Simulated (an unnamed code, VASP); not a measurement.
# One calculation of ZnSe, two programs

INCAR

```
ALGO = Normal
EDIFF = 1E-7
EDIFFG = -0.01
ENCUT = 500
GGA = PE
GGA_COMPAT = F
IBRION = 2
ISIF = 3
ISMEAR = 1
LASPH = T
LCHARG = F
LREAL = F
LWAVE = F
NELM = 120
NELMIN = 4
NSW = 60
PREC = Accurate
SIGMA = 0.05
```

The input KPOINTS:

```
k-points
0
Gamma
  5 5 5
```

POSCAR

```
ZnSe
1.0
    3.5817050000      0.0000000000      0.0000000000
    0.0000000000      3.5817050000      0.0000000000
    0.0000000000      0.0000000000      3.5817050000
Zn Se
1 1
Direct
    0.5000000000      0.5000000000      0.5000000000
    0.0000000000      0.0000000000      0.0000000000
```

Input for the unnamed code:

```yaml
crystal:
  lattice:
    - [3.581705, 0.0, 0.0]
    - [0.0, 3.581705, 0.0]
    - [0.0, 0.0, 3.581705]
  atoms:
    - { symbol: Zn, position: [0.5, 0.5, 0.5] }
    - { symbol: Se, position: [0.0, 0.0, 0.0] }
  symmetry: { tolerance: 0.0003 }
kpoints:
  mp_grid: { grid: [5, 5, 5], shift: [0, 0, 0] }
magnetization:
  spin_polarized: false
scf:
  occupations: { method: methfessel_paxton, width: 0.05 }
  lower_state_search: standard
hamiltonian:
  pseudopotentials: { kind: paw }
  xc: pbe
basis:
  ecutwfc: 420
output:
  forces: true
  stress: true
  eigenvalues: true
  write_density: true
  write_potential: true
  elf: true
  volumetric_format: npy
relax:
  max_steps: 40
  cell: {}
```

Alike in both runs: task relaxation of cell and atoms; functional PBE; k mesh 5 × 5 × 5; occupations methfessel-paxton of order 1, width 0.05 eV; no spin polarisation.

```csv
,VASP,unnamed code
version,VASP 6.6.1,unnamed code
potentials or method,"VASP PAW PBE potentials, release 64 (Zn, Se), cutoff 500 eV",PAW plane waves
valence electrons in the cell,18,28
```

```tsv
	VASP	unnamed code	unnamed code less VASP
gap on the k mesh at the Fermi level, each at its own relaxed structure (eV)	none	none	-
relaxed volume (Å³/atom)	18.60	18.56	-0.035
relaxed cell length with the largest relative difference (Å)	3.338	3.336	-0.0021
```

A gap of «none» marks a metal or a gap that the smearing closes. VASP's potentials hold 18 valence electrons a cell and the unnamed code's 28, so a difference there can come from the potentials and not from the codes. The unnamed code's warnings: end state compared.

Noted on VASP's run: the volume moved by over 15 %.

Time and hardware:

|  | unnamed code | VASP |
| --- | --- | --- |
| wall time | 3 s | not given |
| run on | 1 thread | 1 core |
| processor | Intel Xeon 6975P-C (Granite Rapids) | Intel Xeon 6975P-C (Granite Rapids) |
| launch command | `dft run input.yaml --threads 1 --pin off --max-ram 2560MiB --backend cpu --events-out ev --progress --plain --runs-dir out` | `mpirun -np 1 vasp_std > vasp.out` |

Each run was timed once on a host shared with other jobs, which can slow it. The unnamed code's time covers its whole relaxation, of 7 steps. The unnamed code was a development build. These times show the scale of the cost.
